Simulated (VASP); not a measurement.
# Mn (Im-3m) in VASP: single point with PBE

Aim: the single point of Mn with PBE.

Program: VASP 6.6.1. These are calculated values, not measurements. Logs are shortened: lines on timing, memory, paths and dates and some standing lists are left out, and cuts for length are marked.

**1. The cell of the first run**

Symmetry: Im-3m, No. 229, cubic system. Conventional cell: a = 3.097 Å, b = 3.097 Å, c = 3.097 Å, α = 90.00°, β = 90.00°, γ = 90.00°. Within 3.5 Å of Mn (site symmetry m-3m) lie 14 Mn at 2.68 to 3.10 Å.

**2. Single point, PBE**

INCAR reads:

```
ALGO = Normal ; EDIFF = 1E-6
ENCUT = 500 ; GGA = PE
GGA_COMPAT = F ; ISIF = 2
ISMEAR = 1 ; LASPH = T
LCHARG = F ; LREAL = F
LWAVE = F ; NBANDS = 12
NELM = 120 ; PREC = Accurate
SIGMA = 0.0112
```

KPOINTS reads:

```
k-points
0
Gamma
  11 11 11
```

POSCAR reads:

```
Mn
1.0
   -1.5483270000      1.5483270000      1.5483270000
    1.5483270000     -1.5483270000      1.5483270000
    1.5483270000      1.5483270000     -1.5483270000
Mn
1
Direct
    0.0000000000      0.0000000000      0.0000000000
```

Potentials or basis: VASP PAW PBE potentials, release 64 (Mn_pv).

On the command line:

```bash
> cat potpaw_PBE.64/Mn_pv/POTCAR > POTCAR
> mpirun -np 1 vasp_std > vasp.out
```

OUTCAR:

```text
EDIFF = 1E-6
   ENCUT = 500
   GGA = PE
   ISIF = 2
   ISMEAR = 1
   LASPH = T
   LREAL = F
   NELM = 120
   PREC = Accurate

 ion  position               nearest neighbor table
   1  0.000  0.000  0.000-

  LATTYP: Found a body centered cubic cell.
 ALAT       =     3.0966540000

  Lattice vectors:

 A1 = (  -1.5483270000,   1.5483270000,   1.5483270000)
 A2 = (   1.5483270000,  -1.5483270000,   1.5483270000)
 A3 = (   1.5483270000,   1.5483270000,  -1.5483270000)

Analysis of symmetry for initial positions (statically):
=====================================================================
 Subroutine PRICEL returns:
 Original cell was already a primitive cell.

 Routine SETGRP: Setting up the symmetry group for a
 body centered cubic supercell.

 Subroutine GETGRP returns: Found 48 space group operations
 (whereof 48 operations were pure point group operations)
 out of a pool of 48 trial point group operations.

The static configuration has the point symmetry O_h .

Analysis of symmetry for dynamics (positions and initial velocities):
=====================================================================
 Subroutine PRICEL returns:
 Original cell was already a primitive cell.

 Routine SETGRP: Setting up the symmetry group for a
 body centered cubic supercell.

 Subroutine GETGRP returns: Found 48 space group operations
 (whereof 48 operations were pure point group operations)
 out of a pool of 48 trial point group operations.

The dynamic configuration has the point symmetry O_h .

 Subroutine INISYM returns: Found 48 space group operations
 (whereof 48 operations are pure point group operations),
 and found     1 'primitive' translations

----------------------------------------------------------------------------------------

                                     Primitive cell

  volume of cell :      14.8473

  direct lattice vectors                    reciprocal lattice vectors
    -1.548327000  1.548327000  1.548327000     0.000000000  0.322929200  0.322929200
     1.548327000 -1.548327000  1.548327000     0.322929200  0.000000000  0.322929200
     1.548327000  1.548327000 -1.548327000     0.322929200  0.322929200  0.000000000

  length of vectors
     2.681781031  2.681781031  2.681781031     0.456690855  0.456690855  0.456690855

  position of ions in fractional coordinates (direct lattice)
     0.000000000  0.000000000  0.000000000

  ion indices of the primitive-cell ions
   primitive index   ion index
                 1           1

----------------------------------------------------------------------------------------

 KPOINTS: k-points

Automatic generation of k-mesh.
 Grid dimensions read from file:
 generate k-points for:   11   11   11

 Generating k-lattice:

  Cartesian coordinates                     Fractional coordinates (reciprocal lattice)
     0.000000000  0.029357200  0.029357200     0.090909091  0.000000000  0.000000000
     0.029357200  0.000000000  0.029357200     0.000000000  0.090909091  0.000000000
     0.029357200  0.029357200  0.000000000     0.000000000  0.000000000  0.090909091

  Length of vectors
     0.041517350  0.041517350  0.041517350

  Shift w.r.t. Gamma in fractional coordinates (k-lattice)
     0.000000000  0.000000000  0.000000000

 Subroutine IBZKPT returns following result:
 ===========================================

 Found     56 irreducible k-points:

 Following reciprocal coordinates:
            Coordinates               Weight
  0.000000  0.000000  0.000000      1.000000
  0.090909  0.000000  0.000000     12.000000
  0.181818  0.000000  0.000000     12.000000
  0.272727  0.000000  0.000000     12.000000
  0.363636  0.000000  0.000000     12.000000
  0.454545  0.000000  0.000000     12.000000
[... 16 lines left out ...]
  0.272727  0.181818  0.090909     48.000000
  0.363636  0.181818  0.090909     24.000000
 [... further k-points ...]
   k-points           NKPTS =     56   k-points in BZ     NKDIM =     56   number of bands    NBANDS=     12
   number of dos      NEDOS =    301   number of ions     NIONS =      1
   total plane-waves  NPLWV =   8000
   dimension x,y,z NGX =    20 NGY =   20 NGZ =   20
   dimension x,y,z NGXF=    40 NGYF=   40 NGZF=   40
   ions per type =               1
   NGX,Y,Z   is equivalent  to a cutoff of  12.40, 12.40, 12.40 a.u.
   NGXF,Y,Z  is equivalent  to a cutoff of  24.80, 24.80, 24.80 a.u.
 SYSTEM =  unknown system
   PREC   = accura    normal or accurate (medium, high low for compatibility)
   ISTART =      0    job   : 0-new  1-cont  2-samecut
   ICHARG =      2    charge: 1-file 2-atom 10-const
   ISPIN  =      1    spin polarized calculation?
   LNONCOLLINEAR =      F non collinear calculations
   LSORBIT =      F    spin-orbit coupling
   LASPH  =      T    aspherical Exc in radial PAW
   ENCUT  =  500.0 eV  36.75 Ry    6.06 a.u.   4.89  4.89  4.89*2*pi/ulx,y,z
   NELM   =    120;   NELMIN=  2; NELMDL= -5     # of ELM steps
   EDIFF  = 0.1E-05   stopping-criterion for ELM
   LREAL  =      F    real-space projection
   EDIFFG = 0.1E-04   stopping-criterion for IOM
   NSW    =      0    number of steps for IOM
   IBRION =     -1    ionic relax: 0-MD 1-quasi-New 2-CG
   NFREE  =      0    steps in history (QN), initial steepest desc. (CG)
   ISIF   =      2    stress and relaxation
   ISYM   =      2    0-nonsym 1-usesym 2-fastsym
   POTIM  = 0.5000    time-step for ionic-motion
   TEBEG  =    0.0;   TEEND  =   0.0 temperature during run
   PSTRESS=    0.0 pullay stress
   NELECT =      13.0000    total number of electrons
   NUPDOWN=      -1.0000    fix difference up-down
   EMIN   =  10.00;   EMAX   =-10.00  energy-range for DOS
   EFERMI =   0.00;   METHOD = LEGACY
   ISMEAR =     1;   SIGMA  =   0.01  broadening in eV -4-tet -1-fermi 0-gaus
   EFERMI_NEDOS =   21; number of points for ismear=-14 and -15
   IALGO  =     38    algorithm
   IMIX   =      4    mixing-type and parameters
     AMIX     =   0.40;   BMIX     =  1.00
     AMIX_MAG =   1.60;   BMIX_MAG =  1.00
  volume/ion in A,a.u.               =      14.85       100.19
  Fermi-wavevector in a.u.,A,eV,Ry     =   1.566174  2.959639 33.373732  2.452900
  Thomas-Fermi vector in A             =   2.668541
   LORBIT       =      0    0 simple, 1 ext, 2 COOP (PROOUT), +10 PAW based schemes
   GGA     = PE    functional components
   LHFCALC =     F    Hartree Fock is set to
   AEXX    =    0.0000 exact exchange contribution
   IVDW    =     0    specifies the selected vdW correction
   LEPSILON=     F    determine dielectric tensor
   LRPA    =     F    only Hartree local field effects (RPA)
 non-spin polarized calculation
 Methfessel and Paxton  Order N= 1 SIGMA  =   0.01
  energy-cutoff  :      500.00
  volume of cell :       14.85
 maximum number of plane-waves:       385
   NGX =  9   NGY =  9   NGZ =  9

 number of electron      13.0000004 magnetization

 Free energy of the ion-electron system (eV)
  ---------------------------------------------------
  ext. energy  EPLUGINS =         0.00000000
  ---------------------------------------------------
  free energy    TOTEN  =        -8.09725389 eV

  energy without entropy =       -8.09729965  energy(sigma->0) =       -8.09726914

 E-fermi :   6.7784     XC(G=0): -12.1747

 val. band max:        6.7775381914   @ k =  -0.2727   0.2727   0.1818
 cond. band min:       6.7895900869   @ k =   0.2727   0.0909   0.0000
 fundamental gap:      0.0120518955
 Fermi energy:         6.7784003967

 k-point     1 :       0.0000    0.0000    0.0000
  band No.  band energies     occupation
      1     -41.2494      2.00000
      2     -41.2494      2.00000
      3     -41.2494      2.00000
      4      -0.2930      2.00000
      5       5.7304      2.00000
      6       5.7304      2.00000
      7       5.7304      2.00000
      8       6.9813     -0.00000
      9       6.9813     -0.00000
     10      27.8145      0.00000
     11      27.8145      0.00000
     12      27.8145      0.00000

 k-point     2 :       0.0909    0.0000    0.0000
  band No.  band energies     occupation
      1     -41.2699      2.00000
      2     -41.2563      2.00000
      3     -41.2493      2.00000
      4      -0.0095      2.00000
      5       5.6533      2.00000
      6       5.7186      2.00000
      7       5.8782      2.00000
      8       6.9061     -0.00000
      9       6.9874     -0.00000
     10      26.2531      0.00000
     11      27.4242      0.00000
     12      27.6940      0.00000

 k-point     3 :       0.1818    0.0000    0.0000
  band No.  band energies     occupation
      1     -41.3246      2.00000
      2     -41.2750      2.00000
      3     -41.2491      2.00000
      4       0.8010      2.00000
      5       5.4511      2.00000
      6       5.6419      2.00000
      7       6.2931      2.00000
      8       6.7918     -0.07069
      9       7.0092      0.00000
     10      22.9439      0.00000
     11      26.0157      0.00000
     12      27.4415      0.00000

 k-point     4 :       0.2727    0.0000    0.0000
  band No.  band energies     occupation
      1     -41.3957      2.00000
      2     -41.2993      2.00000
      3     -41.2489      2.00000
      4       1.9704      2.00000
      5       5.1962      2.00000
      6       5.5531      2.00000
      7       6.8003     -0.01822
      8       6.8842     -0.00000
      9       7.0501      0.00000
     10      19.2936      0.00000
     11      24.3536      0.00000
     12      26.4756      0.00000

 k-point     5 :       0.3636    0.0000    0.0000
  band No.  band energies     occupation
      1     -41.4603      2.00000
      2     -41.3215      2.00000
      3     -41.2486      2.00000
      4       2.9998      2.00000
      5       4.9710      2.00000
      6       5.9335      2.00000
      7       6.8994     -0.00000
      8       7.1007      0.00000
      9       7.4887      0.00000
     10      15.9229      0.00000
     11      23.0692      0.00000
     12      24.6933      0.00000

 k-point     6 :       0.4545    0.0000    0.0000
  band No.  band energies     occupation
      1     -41.4985      2.00000
      2     -41.3348      2.00000
      3     -41.2485      2.00000
      4       3.3646      2.00000
      5       4.8408      2.00000
      6       6.8757     -0.00000
      7       7.0774      0.00000
      8       7.1372      0.00000
      9       7.8840      0.00000
     10      13.4750      0.00000
     11      22.3830      0.00000
     12      23.7048      0.00000

 k-point     7 :       0.0909    0.0909    0.0000
  band No.  band energies     occupation
      1     -41.3077      2.00000
      2     -41.2637      2.00000
      3     -41.2543      2.00000
      4       0.5392      2.00000
      5       5.5549      2.00000
      6       5.6105      2.00000
      7       6.1845      2.00000
      8       6.7911     -0.06785
      9       7.0191      0.00000
     10      24.4539      0.00000
     11      25.3668      0.00000
     12      28.1337      0.00000

 k-point     8 :       0.1818    0.0909   -0.0000
  band No.  band energies     occupation
      1     -41.3678      2.00000
      2     -41.2859      2.00000
      3     -41.2562      2.00000
      4       1.5483      2.00000
      5       5.3292      2.00000
      6       5.4671      2.00000
      7       6.7087      2.00000
      8       6.7401      2.00001
      9       7.0779      0.00000
     10      21.2244      0.00000
     11      23.5195      0.00000
     12      26.4080      0.00000
[... 166 lines left out ...]
 k-point    20 :       0.3636    0.0909    0.0909
  band No.  band energies     occupation
      1     -41.4796      2.00000
      2     -41.3445      2.00000
      3     -41.2678      2.00000
      4       3.7469      2.00000
      5       4.7747      2.00000
      6       5.9576      2.00000
      7       7.0005     -0.00000
      8       7.1462      0.00000
      9       9.3919      0.00000
     10      13.6258      0.00000
     11      20.0345      0.00000
     12      20.7506      0.00000

 k-point    21 :      -0.0909    0.0909    0.0909
  band No.  band energies     occupation
      1     -41.2754      2.00000
      2     -41.2633      2.00000
      3     -41.2633      2.00000
      4       0.2690      2.00000
      5       5.7267      2.00000
      6       5.7267      2.00000
      7       5.8815      2.00000
      8       6.7234      2.00000
      9       7.0775      0.00000
     10      25.6100      0.00000
     11      27.0983      0.00000
     12      27.0983      0.00000

 k-point    22 :       0.1818    0.1818    0.0909
  band No.  band energies     occupation
      1     -41.4452      2.00000
      2     -41.3125      2.00000
      3     -41.2810      2.00000
      4       3.5180      2.00000
      5       4.9088      2.00000
      6       4.9699      2.00000
      7       6.9568     -0.00000
      8       7.1003      0.00000
      9       8.4401      0.00000
     10      18.1736      0.00000
     11      18.5818      0.00000
     12      20.9665      0.00000

 k-point    23 :       0.2727    0.1818    0.0909
  band No.  band energies     occupation
      1     -41.4569      2.00000
      2     -41.3465      2.00000
      3     -41.2866      2.00000
      4       4.1205      2.00000
      5       4.7802      2.00000
      6       5.2041      2.00000
      7       7.0212      0.00000
      8       7.1555      0.00000
      9       9.7488      0.00000
     10      15.1796      0.00000
     11      17.5662      0.00000
     12      20.1166      0.00000

 k-point    24 :       0.3636    0.1818    0.0909
  band No.  band energies     occupation
      1     -41.4569      2.00000
      2     -41.3642      2.00000
      3     -41.2880      2.00000
      4       4.1695      2.00000
      5       4.7410      2.00000
      6       5.5016      2.00000
      7       7.0578      0.00000
      8       7.1711      0.00000
      9      10.9228      0.00000
     10      13.3115      0.00000
     11      17.2683      0.00000
     12      19.8347      0.00000

 [... further k-points ...]
[... 5 lines left out ...]
  --------------------------------------------------------------------------------------
  -------------------------------------------------------------------------------------
  Total       -3.9898776     -3.9898776     -3.9898776      0.0000000     -0.0000000      0.0000000
  in kB     -430.5485209   -430.5485209   -430.5485209      0.0000000     -0.0000000      0.0000000
  external PRESSURE =    -430.5485209 kB  Pullay stress =       0.0000000 kB

 VOLUME and BASIS-vectors are now :
 -----------------------------------------------------------------------------
  energy-cutoff  :      500.00
  volume of cell :       14.85
      direct lattice vectors                 reciprocal lattice vectors
    -1.548327000  1.548327000  1.548327000     0.000000000  0.322929200  0.322929200
     1.548327000 -1.548327000  1.548327000     0.322929200  0.000000000  0.322929200
     1.548327000  1.548327000 -1.548327000     0.322929200  0.322929200  0.000000000

 POSITION                                       TOTAL-FORCE (eV/Angst)
 -----------------------------------------------------------------------------------
      0.00000      0.00000      0.00000        -0.000000      0.000000     -0.000000
 -----------------------------------------------------------------------------------
    total drift:                                0.000000     -0.000000      0.000000

  FREE ENERGIE OF THE ION-ELECTRON SYSTEM (eV)
  ---------------------------------------------------
  free  energy   TOTEN  =        -8.0972538877 eV

  energy  without entropy=       -8.0972996547  energy(sigma->0) =       -8.09726914
```

Wall time 7.5 s (1 thread of Intel Xeon 6975P-C, shared host); peak memory 0.12 GiB.

What came out:

* Free energy: -8.0973 eV
* Pressure: -43.1 GPa

Caveat: the run has no spin polarisation. Spin polarisation is off, so any magnetic state and its effect on volume and gap are missing.
